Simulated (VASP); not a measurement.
# CdTe (P-1) in VASP: a series of runs, part 2 of 2

VASP 6.6.1.

### 4 Single point, PBEsol

File INCAR:

```
SYSTEM = CdTe
PREC     = Accurate       ! precision mode
ENCUT    = 520            ! plane-wave cutoff, eV
EDIFF    = 1E-6           ! SCF threshold, eV
ISMEAR   = -1             ! smearing method
SIGMA    = 0.02           ! smearing width, eV
LREAL    = .False.        ! projectors in reciprocal space
LASPH    = .True.         ! aspherical terms in the spheres
NELM     = 60             ! most SCF steps
ALGO     = Normal         ! electronic algorithm
ISIF     = 2              ! what is computed and relaxed
LWAVE    = .False.        ! write WAVECAR
LCHARG   = .False.        ! write CHGCAR
GGA      = PS             ! functional
NBANDS   = 26             ! bands
```

File KPOINTS:

```
regular mesh
0
Gamma
  6 6 4
  0 0 0
```

File POSCAR:

```
CdTe
1.0
    3.0704486817     -3.0997178183      0.0000488633
    3.0601333183      3.0895001817     -0.0102665000
   -0.0101510867     -0.0101510867      6.0906520000
Cd Te
2 2
Direct
    0.2770300000      0.7229700000      0.7500000000
    0.7229700000      0.2770300000      0.2500000000
    0.7661370000      0.2338630000      0.7500000000
    0.2338630000      0.7661370000      0.2500000000
```

Potentials or basis: VASP PAW PBE potentials, release 64 (Cd, Te).

Command:

```sh
$ cat potpaw_PBE.64/Cd/POTCAR potpaw_PBE.64/Te/POTCAR > POTCAR
$ mpirun -np 1 vasp_std > vasp.out
```

OUTCAR:

```text
SYSTEM = CdTe
   PREC = Accurate
   ENCUT = 520
   EDIFF = 1E-6
   ISMEAR = -1
   LREAL = .False.
   LASPH = .True.
   NELM = 60
   ISIF = 2
   GGA = PS

 ion  position               nearest neighbor table
   1  0.277  0.723  0.750-   3 3.03   4 3.06   4 3.06   3 3.07   3 3.07   3 3.16
   2  0.723  0.277  0.250-   4 3.03   3 3.06   3 3.06   4 3.07   4 3.07   4 3.16
   3  0.766  0.234  0.750-   1 3.03   2 3.06   2 3.06   1 3.07   1 3.07   1 3.16
   4  0.234  0.766  0.250-   2 3.03   1 3.06   1 3.06   2 3.07   2 3.07   2 3.16

  LATTYP: Found a triclinic cell.
 ALAT       =     4.3630156615
 B/A-ratio  =     1.4185681814
 C/A-ratio  =     1.9839869634
 COS(alpha) =     0.0000153635
 COS(beta)  =     0.4992379496
 COS(gamma) =     0.7116240075

  Lattice vectors:

 A1 = (   3.0704486817,  -3.0997178183,   0.0000488633)
 A2 = (   0.0103153634,  -6.1892180000,   0.0103153633)
 A3 = (   6.1407330867,  -0.0000665499,  -6.1008696367)

Analysis of symmetry for initial positions (statically):
=====================================================================
 Subroutine PRICEL returns:
 Original cell was already a primitive cell.

 Routine SETGRP: Setting up the symmetry group for a
 triclinic supercell.

 Subroutine GETGRP returns: Found  2 space group operations
 (whereof  2 operations were pure point group operations)
 out of a pool of  2 trial point group operations.

The static configuration has the point symmetry S_2 .

Analysis of symmetry for dynamics (positions and initial velocities):
=====================================================================
 Subroutine PRICEL returns:
 Original cell was already a primitive cell.

 Routine SETGRP: Setting up the symmetry group for a
 triclinic supercell.

 Subroutine GETGRP returns: Found  2 space group operations
 (whereof  2 operations were pure point group operations)
 out of a pool of  2 trial point group operations.

The dynamic configuration has the point symmetry S_2 .

 Subroutine INISYM returns: Found  2 space group operations
 (whereof  2 operations are pure point group operations),
 and found     1 'primitive' translations

----------------------------------------------------------------------------------------

                                     Primitive cell

  volume of cell :     115.5494

  direct lattice vectors                    reciprocal lattice vectors
     3.070448682 -3.099717818  0.000048863     0.162847821 -0.161299883  0.000002580
     3.060133318  3.089500182 -0.010266500     0.163387295  0.161844516  0.000542053
    -0.010151087 -0.010151087  6.090652000     0.000274102  0.000274102  0.164186948

  length of vectors
     4.363015661  4.348509250  6.090668918     0.229209653  0.229976845  0.164187406

  position of ions in fractional coordinates (direct lattice)
     0.277030000  0.722970000  0.750000000
     0.722970000  0.277030000  0.250000000
     0.766137000  0.233863000  0.750000000
     0.233863000  0.766137000  0.250000000

  ion indices of the primitive-cell ions
   primitive index   ion index
                 1           1
                 2           2
                 3           3
                 4           4

----------------------------------------------------------------------------------------

 KPOINTS: regular mesh

Automatic generation of k-mesh.
 Grid dimensions read from file:
 generate k-points for:    6    6    4

 Generating k-lattice:

  Cartesian coordinates                     Fractional coordinates (reciprocal lattice)
     0.027141304 -0.026883314  0.000000430     0.166666667 -0.000000000 -0.000000000
     0.027231216  0.026974086  0.000090342    -0.000000000  0.166666667 -0.000000000
     0.000068525  0.000068525  0.041046737     0.000000000  0.000000000  0.250000000

  Length of vectors
     0.038201609  0.038329474  0.041046851

  Shift w.r.t. Gamma in fractional coordinates (k-lattice)
     0.000000000  0.000000000  0.000000000

 Subroutine IBZKPT returns following result:
 ===========================================

 Found     76 irreducible k-points:

 Following reciprocal coordinates:
            Coordinates               Weight
  0.000000  0.000000  0.000000      1.000000
  0.166667 -0.000000 -0.000000      2.000000
  0.333333 -0.000000 -0.000000      2.000000
  0.500000 -0.000000 -0.000000      1.000000
 -0.000000  0.166667  0.000000      2.000000
  0.166667  0.166667  0.000000      2.000000
[... 16 lines left out ...]
  0.333333 -0.000000  0.250000      2.000000
  0.500000 -0.000000  0.250000      2.000000
 [... further k-points ...]
   k-points           NKPTS =     76   k-points in BZ     NKDIM =     76   number of bands    NBANDS=     26
   number of dos      NEDOS =    301   number of ions     NIONS =      4
   total plane-waves  NPLWV =  49152
   dimension x,y,z NGX =    32 NGY =   32 NGZ =   48
   dimension x,y,z NGXF=    64 NGYF=   64 NGZF=   96
   ions per type =               2   2
   NGX,Y,Z   is equivalent  to a cutoff of  12.19, 12.23, 13.10 a.u.
   NGXF,Y,Z  is equivalent  to a cutoff of  24.39, 24.47, 26.20 a.u.
 SYSTEM =  CdTe
   PREC   = accura    normal or accurate (medium, high low for compatibility)
   ISTART =      0    job   : 0-new  1-cont  2-samecut
   ICHARG =      2    charge: 1-file 2-atom 10-const
   ISPIN  =      1    spin polarized calculation?
   LNONCOLLINEAR =      F non collinear calculations
   LSORBIT =      F    spin-orbit coupling
   LASPH  =      T    aspherical Exc in radial PAW
   ENCUT  =  520.0 eV  38.22 Ry    6.18 a.u.   8.11  8.09 11.32*2*pi/ulx,y,z
   NELM   =     60;   NELMIN=  2; NELMDL= -5     # of ELM steps
   EDIFF  = 0.1E-05   stopping-criterion for ELM
   LREAL  =      F    real-space projection
   EDIFFG = 0.1E-04   stopping-criterion for IOM
   NSW    =      0    number of steps for IOM
   IBRION =     -1    ionic relax: 0-MD 1-quasi-New 2-CG
   NFREE  =      0    steps in history (QN), initial steepest desc. (CG)
   ISIF   =      2    stress and relaxation
   ISYM   =      2    0-nonsym 1-usesym 2-fastsym
   POTIM  = 0.5000    time-step for ionic-motion
   TEBEG  =    0.0;   TEEND  =   0.0 temperature during run
   PSTRESS=    0.0 pullay stress
   NELECT =      36.0000    total number of electrons
   NUPDOWN=      -1.0000    fix difference up-down
   EMIN   =  10.00;   EMAX   =-10.00  energy-range for DOS
   EFERMI =   0.00;   METHOD = LEGACY
   ISMEAR =    -1;   SIGMA  =   0.02  broadening in eV -4-tet -1-fermi 0-gaus
   EFERMI_NEDOS =   21; number of points for ismear=-14 and -15
   IALGO  =     38    algorithm
   IMIX   =      4    mixing-type and parameters
     AMIX     =   0.40;   BMIX     =  1.00
     AMIX_MAG =   1.60;   BMIX_MAG =  1.00
  volume/ion in A,a.u.               =      28.89       194.94
  Fermi-wavevector in a.u.,A,eV,Ry     =   1.109821  2.097258 16.758345  1.231704
  Thomas-Fermi vector in A             =   2.246366
   LORBIT       =      0    0 simple, 1 ext, 2 COOP (PROOUT), +10 PAW based schemes
   GGA     = PS    functional components
   LHFCALC =     F    Hartree Fock is set to
   AEXX    =    0.0000 exact exchange contribution
   IVDW    =     0    specifies the selected vdW correction
   LEPSILON=     F    determine dielectric tensor
   LRPA    =     F    only Hartree local field effects (RPA)
 non-spin polarized calculation
  energy-cutoff  :      520.00
  volume of cell :      115.55
 maximum number of plane-waves:      3142
   NGX = 17   NGY = 17   NGZ = 23

 number of electron      36.0000000 magnetization

 Free energy of the ion-electron system (eV)
  ---------------------------------------------------
  ext. energy  EPLUGINS =         0.00000000
  ---------------------------------------------------
  free energy    TOTEN  =       -10.38118853 eV

  energy without entropy =      -10.37622854  energy(sigma->0) =      -10.37870854

 E-fermi :   3.6066     XC(G=0):  -9.8147

 val. band max:        3.5940887833   @ k =   0.1667  -0.1667   0.2500
 cond. band min:       3.6087827557   @ k =  -0.1667  -0.1667   0.2500
 fundamental gap:      0.0146939724
 Fermi energy:         3.6065534384

 k-point     1 :       0.0000    0.0000    0.0000
  band No.  band energies     occupation
      1      -7.8794      2.00000
      2      -7.0444      2.00000
      3      -4.6020      2.00000
      4      -4.5892      2.00000
      5      -4.5724      2.00000
      6      -4.5496      2.00000
[... 18 lines left out ...]
     25      11.1615      0.00000
     26      11.3036      0.00000
[... 644 lines left out ...]
      4      -4.7027      2.00000
      5      -4.6396      2.00000
      6      -4.6332      2.00000
[... 18 lines left out ...]
     25       9.8274      0.00000
     26      10.1971      0.00000

 [... further k-points ...]
[... 5 lines left out ...]
  --------------------------------------------------------------------------------------
  -------------------------------------------------------------------------------------
  Total       -2.2674052     -2.1548003     -2.1049163      0.0262158      0.0293672      0.0250896
  in kB      -31.4392420    -29.8778919    -29.1862139      0.3635016      0.4071977      0.3478863
  external PRESSURE =     -30.1677826 kB  Pullay stress =       0.0000000 kB

 VOLUME and BASIS-vectors are now :
 -----------------------------------------------------------------------------
  energy-cutoff  :      520.00
  volume of cell :      115.55
      direct lattice vectors                 reciprocal lattice vectors
     3.070448682 -3.099717818  0.000048863     0.162847821 -0.161299883  0.000002580
     3.060133318  3.089500182 -0.010266500     0.163387295  0.161844516  0.000542053
    -0.010151087 -0.010151087  6.090652000     0.000274102  0.000274102  0.164186948

 POSITION                                       TOTAL-FORCE (eV/Angst)
 -----------------------------------------------------------------------------------
      3.05538      1.36729      4.56058        -0.000525      0.036504      0.000401
      3.06505     -1.38766      1.51985         0.000525     -0.036504     -0.000401
      3.06042     -1.65990      4.56563         0.001079      0.016004      0.000105
      3.06001      1.63953      1.51481        -0.001079     -0.016004     -0.000105
 -----------------------------------------------------------------------------------
    total drift:                                0.000000      0.000000      0.000000

  FREE ENERGIE OF THE ION-ELECTRON SYSTEM (eV)
  ---------------------------------------------------
  free  energy   TOTEN  =       -10.3811885321 eV

  energy  without entropy=      -10.3762285444  energy(sigma->0) =      -10.37870854
```

Run time: 2 min. Hardware: 1 thread of Intel Xeon 6975P-C, shared host; peak memory 0.35 GiB.

What came out:

```yaml
Free_energy: -10.3812 eV
Pressure: -3.0 GPa
Largest_force: 0.037 eV/Å
Band_gap_on_the_k_mesh: zero (band 18 reaches 3.69 eV, above the bottom of band 19 at 2.33 eV)
```

Forces in eV/Å, atoms in the order of the input:
```
Cd  -0.001  0.037  0.000
Cd   0.001 -0.037  0.000
Te   0.001  0.016  0.000
Te  -0.001 -0.016  0.000
```

Stress tensor (GPa, compression positive):
```
-3.14  0.04  0.03
 0.04 -2.99  0.04
 0.03  0.04 -2.92
```

Caveat: the PAW data sets were made with another functional, which shifts forces and pressure a little; spin-orbit coupling is left out, which moves the levels of the heavy elements.

### 5 Summary

```tsv
cell	gap on the mesh (eV)	pressure (GPa)	largest force (eV/Å)
a = 4.378, b = 4.334, c = 6.091 Å, angles 90.8, 90.0, 90.5°, 4 atoms	none	-3.0	0.04
a = 4.370, b = 4.341, c = 6.091 Å, angles 90.5, 90.0, 90.5°, 4 atoms	none	-3.0	0.04
a = 4.363, b = 4.349, c = 6.091 Å, angles 90.3, 90.0, 90.5°, 4 atoms	none	-3.0	0.04
```

Alike in all rows: task single point; level PBEsol; potentials or basis VASP PAW PBE potentials, release 64 (Cd, Te); no spin polarisation; k mesh 6 × 6 × 4; cutoff (eV) 520; smearing fermi-dirac 0.02 eV.

Caveats: the PAW data sets were made with another functional, which shifts forces and pressure a little; spin-orbit coupling is left out, which moves the levels of the heavy elements.

Absolute energies hang on the potentials; compare differences alone.
